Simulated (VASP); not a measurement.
# LaSc3F2 (R-3m) in VASP: single point with PBE

Aim: the single point of LaSc3F2 with PBE.

All numbers are computed with VASP 6.6.1; they aren't measurements. Logs are shortened: lines on timing, memory, paths and dates and some standing lists are left out, and cuts for length are marked.

**1. The cell of the first run**

The structure is trigonal, space group R-3m (No. 166). The conventional cell has a = 7.120 Å, b = 7.120 Å, c = 9.065 Å, α = 90.00°, β = 90.00°, γ = 120.00°. Within 3.3 Å of La (site symmetry -3m) lie 2 F at 2.48 Å. Within 2.8 Å of Sc (site symmetry 2/m) lie 2 F at 2.13 Å. F (site symmetry 3m) has 3 Sc at 2.13 Å and 1 La at 2.48 Å within 2.8 Å.

The cell was generated, and may not be a known phase.

**2. Single point, PBE**

The input, INCAR:

```
ALGO = Normal
EDIFF = 1E-6
ENCUT = 600
GGA = PE
GGA_COMPAT = F
ISIF = 2
ISMEAR = 0
LASPH = T
LCHARG = T
LELF = T
LMAXMIX = 6
LREAL = F
LVHAR = T
LWAVE = F
NBANDS = 38
NELM = 200
PREC = Accurate
SIGMA = 0.1
```

The input, KPOINTS:

```
k-points
0
Gamma
  3 3 3
```

The input, POSCAR:

```
LaSc3F2
1.0
    3.5597800382      2.0552399633      3.0215513425
   -3.5597800382      2.0552399633      3.0215513425
    0.0000000000     -4.1104799266      3.0215513425
La Sc F
1 3 2
Direct
    0.5000000000      0.5000000000      0.5000000000
    0.0000000000      0.0000000000      0.5000000000
    0.5000000000      0.0000000000      0.0000000000
    0.0000000000      0.5000000000      0.0000000000
    0.2269485981      0.2269485981      0.2269485981
    0.7730514019      0.7730514019      0.7730514019
```

Potentials or basis: VASP PAW PBE potentials, release 64 (La, Sc_sv, F).

Started as:

```console
$ cat potpaw_PBE.64/La/POTCAR potpaw_PBE.64/Sc_sv/POTCAR potpaw_PBE.64/F/POTCAR > POTCAR
$ mpirun -np 1 vasp_std > vasp.out
```

OUTCAR:

```text
EDIFF = 1E-6
   ENCUT = 600
   GGA = PE
   ISIF = 2
   ISMEAR = 0
   LASPH = T
   LREAL = F
   NELM = 200
   PREC = Accurate

 ion  position               nearest neighbor table
   1  0.500  0.500  0.500-   5 2.48   6 2.48
   2  0.000  0.000  0.500-   5 2.13   6 2.13
   3  0.500  0.000  0.000-   5 2.13   6 2.13
   4  0.000  0.500  0.000-   5 2.13   6 2.13
   5  0.227  0.227  0.227-   2 2.13   3 2.13   4 2.13   1 2.48
   6  0.773  0.773  0.773-   2 2.13   3 2.13   4 2.13   1 2.48

  LATTYP: Found a trigonal (rhomboedric) cell.
 ALAT       =     5.1015505234
 COS(alpha) =     0.0261951386

  Lattice vectors:

 A1 = (   3.5597800382,   2.0552399633,   3.0215513425)
 A2 = (  -3.5597800382,   2.0552399633,   3.0215513425)
 A3 = (   0.0000000000,  -4.1104799266,   3.0215513425)

Analysis of symmetry for initial positions (statically):
=====================================================================
 Subroutine PRICEL returns:
 Original cell was already a primitive cell.

 Routine SETGRP: Setting up the symmetry group for a
 trigonal (rhombohedral) supercell.

 Subroutine GETGRP returns: Found 12 space group operations
 (whereof 12 operations were pure point group operations)
 out of a pool of 12 trial point group operations.

The static configuration has the point symmetry D_3d.

Analysis of symmetry for dynamics (positions and initial velocities):
=====================================================================
 Subroutine PRICEL returns:
 Original cell was already a primitive cell.

 Routine SETGRP: Setting up the symmetry group for a
 trigonal (rhombohedral) supercell.

 Subroutine GETGRP returns: Found 12 space group operations
 (whereof 12 operations were pure point group operations)
 out of a pool of 12 trial point group operations.

The dynamic configuration has the point symmetry D_3d.

 Subroutine INISYM returns: Found 12 space group operations
 (whereof 12 operations are pure point group operations),
 and found     1 'primitive' translations

----------------------------------------------------------------------------------------

                                     Primitive cell

  volume of cell :     132.6377

  direct lattice vectors                    reciprocal lattice vectors
     3.559780038  2.055239963  3.021551343     0.140458117  0.081093531  0.110318606
    -3.559780038  2.055239963  3.021551343    -0.140458117  0.081093531  0.110318606
     0.000000000 -4.110479927  3.021551343     0.000000000 -0.162187063  0.110318606

  length of vectors
     5.101550523  5.101550523  5.101550523     0.196150040  0.196150040  0.196150040

  position of ions in fractional coordinates (direct lattice)
     0.500000000  0.500000000  0.500000000
     0.000000000  0.000000000  0.500000000
     0.500000000  1.000000000  0.000000000
     1.000000000  0.500000000  0.000000000
     0.226948598  0.226948598  0.226948598
     0.773051402  0.773051402  0.773051402

  ion indices of the primitive-cell ions
   primitive index   ion index
                 1           1
                 2           2
                 3           3
                 4           4
                 5           5
                 6           6

----------------------------------------------------------------------------------------

 KPOINTS: k-points

Automatic generation of k-mesh.
 Grid dimensions read from file:
 generate k-points for:    3    3    3

 Generating k-lattice:

  Cartesian coordinates                     Fractional coordinates (reciprocal lattice)
     0.046819372  0.027031177  0.036772869     0.333333333  0.000000000  0.000000000
    -0.046819372  0.027031177  0.036772869     0.000000000  0.333333333  0.000000000
     0.000000000 -0.054062354  0.036772869     0.000000000  0.000000000  0.333333333

  Length of vectors
     0.065383347  0.065383347  0.065383347

  Shift w.r.t. Gamma in fractional coordinates (k-lattice)
     0.000000000  0.000000000  0.000000000

 Subroutine IBZKPT returns following result:
 ===========================================

 Found      6 irreducible k-points:

 Following reciprocal coordinates:
            Coordinates               Weight
  0.000000  0.000000  0.000000      1.000000
  0.333333 -0.000000  0.000000      6.000000
  0.333333  0.333333  0.000000      6.000000
 -0.333333  0.333333  0.000000      6.000000
  0.333333  0.333333  0.333333      2.000000
 -0.333333  0.333333  0.333333      6.000000
   k-points           NKPTS =      6   k-points in BZ     NKDIM =      6   number of bands    NBANDS=     38
   number of dos      NEDOS =    301   number of ions     NIONS =      6
   total plane-waves  NPLWV =  74088
   dimension x,y,z NGX =    42 NGY =   42 NGZ =   42
   dimension x,y,z NGXF=    84 NGYF=   84 NGZF=   84
   ions per type =               1   3   2
   NGX,Y,Z   is equivalent  to a cutoff of  13.69, 13.69, 13.69 a.u.
   NGXF,Y,Z  is equivalent  to a cutoff of  27.37, 27.37, 27.37 a.u.
 SYSTEM =  unknown system
   PREC   = accura    normal or accurate (medium, high low for compatibility)
   ISTART =      0    job   : 0-new  1-cont  2-samecut
   ICHARG =      2    charge: 1-file 2-atom 10-const
   ISPIN  =      1    spin polarized calculation?
   LNONCOLLINEAR =      F non collinear calculations
   LSORBIT =      F    spin-orbit coupling
   LASPH  =      T    aspherical Exc in radial PAW
   ENCUT  =  600.0 eV  44.10 Ry    6.64 a.u.  10.19 10.19 10.19*2*pi/ulx,y,z
   NELM   =    200;   NELMIN=  2; NELMDL= -5     # of ELM steps
   EDIFF  = 0.1E-05   stopping-criterion for ELM
   LREAL  =      F    real-space projection
   EDIFFG = 0.1E-04   stopping-criterion for IOM
   NSW    =      0    number of steps for IOM
   IBRION =     -1    ionic relax: 0-MD 1-quasi-New 2-CG
   NFREE  =      0    steps in history (QN), initial steepest desc. (CG)
   ISIF   =      2    stress and relaxation
   ISYM   =      2    0-nonsym 1-usesym 2-fastsym
   POTIM  = 0.5000    time-step for ionic-motion
   TEBEG  =    0.0;   TEEND  =   0.0 temperature during run
   PSTRESS=    0.0 pullay stress
   NELECT =      58.0000    total number of electrons
   NUPDOWN=      -1.0000    fix difference up-down
   EMIN   =  10.00;   EMAX   =-10.00  energy-range for DOS
   EFERMI =   0.00;   METHOD = LEGACY
   ISMEAR =     0;   SIGMA  =   0.10  broadening in eV -4-tet -1-fermi 0-gaus
   EFERMI_NEDOS =   21; number of points for ismear=-14 and -15
   IALGO  =     38    algorithm
   IMIX   =      4    mixing-type and parameters
     AMIX     =   0.40;   BMIX     =  1.00
     AMIX_MAG =   1.60;   BMIX_MAG =  1.00
  volume/ion in A,a.u.               =      22.11       149.18
  Fermi-wavevector in a.u.,A,eV,Ry     =   1.242592  2.348158 21.007867  1.544035
  Thomas-Fermi vector in A             =   2.376940
   LORBIT       =      0    0 simple, 1 ext, 2 COOP (PROOUT), +10 PAW based schemes
   GGA     = PE    functional components
   LHFCALC =     F    Hartree Fock is set to
   AEXX    =    0.0000 exact exchange contribution
   IVDW    =     0    specifies the selected vdW correction
   LEPSILON=     F    determine dielectric tensor
   LRPA    =     F    only Hartree local field effects (RPA)
 non-spin polarized calculation
 Gauss-broadening in eV      SIGMA  =   0.10
  energy-cutoff  :      600.00
  volume of cell :      132.64
 maximum number of plane-waves:      4453
 NGX is ok and might be reduce to    42

 number of electron      57.9999965 magnetization

 Free energy of the ion-electron system (eV)
  ---------------------------------------------------
  ext. energy  EPLUGINS =         0.00000000
  ---------------------------------------------------
  free energy    TOTEN  =       -36.73543220 eV

  energy without entropy =      -36.69860975  energy(sigma->0) =      -36.71702097

 E-fermi :   5.0505     XC(G=0):  -9.6543

 val. band max:        5.0037445712   @ k =   0.3333   0.3333   0.0000
 cond. band min:       5.1369534648   @ k =  -0.3333   0.3333   0.0000
 fundamental gap:      0.1332088935
 Fermi energy:         5.0505277488

 k-point     1 :       0.0000    0.0000    0.0000
  band No.  band energies     occupation
      1     -45.1484      2.00000
      2     -45.1260      2.00000
      3     -45.1260      2.00000
      4     -27.6540      2.00000
      5     -24.8175      2.00000
      6     -23.9347      2.00000
[... 30 lines left out ...]
     37       7.1116      0.00000
     38       7.1116      0.00000

 k-point     2 :       0.3333   -0.0000    0.0000
  band No.  band energies     occupation
      1     -45.1436      2.00000
      2     -45.1307      2.00000
      3     -45.1260      2.00000
      4     -27.6558      2.00000
      5     -24.6655      2.00000
      6     -24.1827      2.00000
[... 30 lines left out ...]
     37       6.9675      0.00000
     38       7.2221      0.00000

 k-point     3 :       0.3333    0.3333    0.0000
  band No.  band energies     occupation
      1     -45.1412      2.00000
      2     -45.1298      2.00000
      3     -45.1292      2.00000
      4     -27.6559      2.00000
      5     -24.6579      2.00000
      6     -24.1881      2.00000
[... 30 lines left out ...]
     37       6.8101      0.00000
     38       7.1912      0.00000

 k-point     4 :      -0.3333    0.3333    0.0000
  band No.  band energies     occupation
      1     -45.1385      2.00000
      2     -45.1339      2.00000
      3     -45.1279      2.00000
      4     -27.6550      2.00000
      5     -24.4567      2.00000
      6     -24.4421      2.00000
[... 30 lines left out ...]
     37       6.6718      0.00000
     38       6.7963      0.00000

 k-point     5 :       0.3333    0.3333    0.3333
  band No.  band energies     occupation
      1     -45.1418      2.00000
      2     -45.1292      2.00000
      3     -45.1292      2.00000
      4     -27.6542      2.00000
      5     -24.8044      2.00000
      6     -23.9362      2.00000
[... 30 lines left out ...]
     37       7.0408      0.00000
     38       7.1438      0.00000

 k-point     6 :      -0.3333    0.3333    0.3333
  band No.  band energies     occupation
      1     -45.1377      2.00000
      2     -45.1333      2.00000
      3     -45.1292      2.00000
      4     -27.6524      2.00000
      5     -24.6812      2.00000
      6     -24.1770      2.00000
[... 30 lines left out ...]
     37       6.8752      0.00000
     38       6.9442      0.00000

------------------------ aborting loop because EDIFF is reached ----------------------------------------

  FORCE on cell =-STRESS in cart. coord.  units (eV):
  Direction    XX          YY          ZZ          XY          YZ          ZX
  --------------------------------------------------------------------------------------
  -------------------------------------------------------------------------------------
  Total        0.0395168      0.0395168      0.0494978      0.0000000      0.0000000      0.0000000
  in kB        0.4773374      0.4773374      0.5979016      0.0000000      0.0000000      0.0000000
  external PRESSURE =       0.5175254 kB  Pullay stress =       0.0000000 kB

 VOLUME and BASIS-vectors are now :
 -----------------------------------------------------------------------------
  energy-cutoff  :      600.00
  volume of cell :      132.64
      direct lattice vectors                 reciprocal lattice vectors
     3.559780038  2.055239963  3.021551343     0.140458117  0.081093531  0.110318606
    -3.559780038  2.055239963  3.021551343    -0.140458117  0.081093531  0.110318606
     0.000000000 -4.110479927  3.021551343     0.000000000 -0.162187063  0.110318606

 POSITION                                       TOTAL-FORCE (eV/Angst)
 -----------------------------------------------------------------------------------
      0.00000      0.00000      4.53233        -0.000000     -0.000000     -0.000000
      0.00000     -2.05524      1.51078         0.000000     -0.000000     -0.000000
      1.77989      1.02762      1.51078        -0.000000     -0.000000     -0.000000
     -1.77989      1.02762      1.51078        -0.000000     -0.000000      0.000000
      0.00000      0.00000      2.05721        -0.000000      0.000000      0.049512
      0.00000      0.00000      7.00744        -0.000000      0.000000     -0.049512
 -----------------------------------------------------------------------------------
    total drift:                               -0.000000      0.000000      0.000000

  FREE ENERGIE OF THE ION-ELECTRON SYSTEM (eV)
  ---------------------------------------------------
  free  energy   TOTEN  =       -36.7354321950 eV

  energy  without entropy=      -36.6986097531  energy(sigma->0) =      -36.71702097
```

Wall time 59 s (1 thread of Intel Xeon (Emerald Rapids), shared host); peak memory 0.28 GiB.

What came out:

```yaml
Free_energy: -36.7354 eV
Pressure: 0.1 GPa
Largest_force: 0.050 eV/Å
Band_gap_on_the_k_mesh: zero (bands 29 and 30 overlap by 0.64 eV)
```

Forces on the atoms (eV/Å):
```
La   0.000  0.000  0.000
Sc   0.000  0.000  0.000
Sc   0.000  0.000  0.000
Sc   0.000  0.000  0.000
F    0.000  0.000  0.050
F    0.000  0.000 -0.050
```

Caveat: the k points lie up to 0.41 Å⁻¹ apart, too coarse for converged energies and pressures of a metal; spin-orbit coupling is left out, which moves the levels of the heavy elements.

The gap in the log of VASP goes by the Fermi energy; the results here count the filled bands.